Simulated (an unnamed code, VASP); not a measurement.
**Two plane-wave programs on BAs**

File INCAR:

```
PREC = Accurate
ENCUT = 500
EDIFF = 1E-6
ISMEAR = 0
SIGMA = 0.1
LREAL = False
LASPH = True
NELM = 120
ALGO = Normal
ISIF = 2
LWAVE = False
LCHARG = False
NBANDS = 11
GGA_COMPAT = False
```

File KPOINTS:

```
Automatic mesh
0
Gamma
  6 6 6
```

The input POSCAR:

```
BAs
1.0
    0.0000000000      2.3885000000      2.3885000000
    2.3885000000      0.0000000000      2.3885000000
    2.3885000000      2.3885000000      0.0000000000
B As
1 1
Direct
    0.0000000000      0.0000000000      0.0000000000
    0.2500000000      0.2500000000      0.2500000000
```

Input for the unnamed code:

```yaml
crystal:
  lattice:
    - [0.0, 2.3885, 2.3885]
    - [2.3885, 0.0, 2.3885]
    - [2.3885, 2.3885, 0.0]
  atoms:
    - { symbol: B, position: [0.0, 0.0, 0.0] }
    - { symbol: As, position: [0.25, 0.25, 0.25] }
basis:
  ecutwfc: 420
kpoints:
  mp_grid: { grid: [6, 6, 6] }
hamiltonian:
  xc: lda
  pseudopotentials: { kind: paw, paw: { folder: soft_1 } }
scf:
  occupations: { method: gaussian, width: 0.1 }
output:
  forces: true
  stress: true
  eigenvalues: true
```

Alike in both runs: task single point; functional LDA; k mesh 6 × 6 × 6; occupations gaussian, width 0.1 eV; no spin polarisation.

|  | VASP | unnamed code |
| --- | --- | --- |
| version | VASP 6.6.1 | unnamed code |
| potentials or method | VASP PAW LDA potentials, release 64 (B, As), cutoff 500 eV | scalar-relativistic, plane waves, PAW |
| valence electrons in the cell | 8 | 18 |

```tsv
	VASP	unnamed code	unnamed code less VASP
gap on the k mesh at the Fermi level (eV)	1.22	1.23	+0.007
least direct gap on the mesh (eV)	3.25	3.25	+0.003
pressure (GPa)	-3.1	-3.9	-0.88
```

LDA's correlation is that of Perdew and Zunger in VASP and of Perdew and Wang (1992) in the unnamed code. VASP's potentials hold 8 valence electrons a cell and the unnamed code's 18, so a difference there can come from the potentials and not from the codes.

Time and hardware:

|  | unnamed code | VASP |
| --- | --- | --- |
| wall time | 0.53 s | not given |
| run on | 4 threads | 1 core |
| processor | Intel Xeon Platinum 8259CL (Skylake/Cascade Lake) | Intel Xeon Platinum 8559C (Emerald Rapids) |
| launch command | `dft run input.yaml --threads 4 --pin off --max-ram 10240MiB --backend cpu --events-out ev --progress --plain --runs-dir out` | `mpirun -np 1 vasp_std > vasp.out` |

Each time is that of a single run on a shared host, so it is rough. A run may also have computed things that aren't shown. The unnamed code was a development build. These times show the scale of the cost.
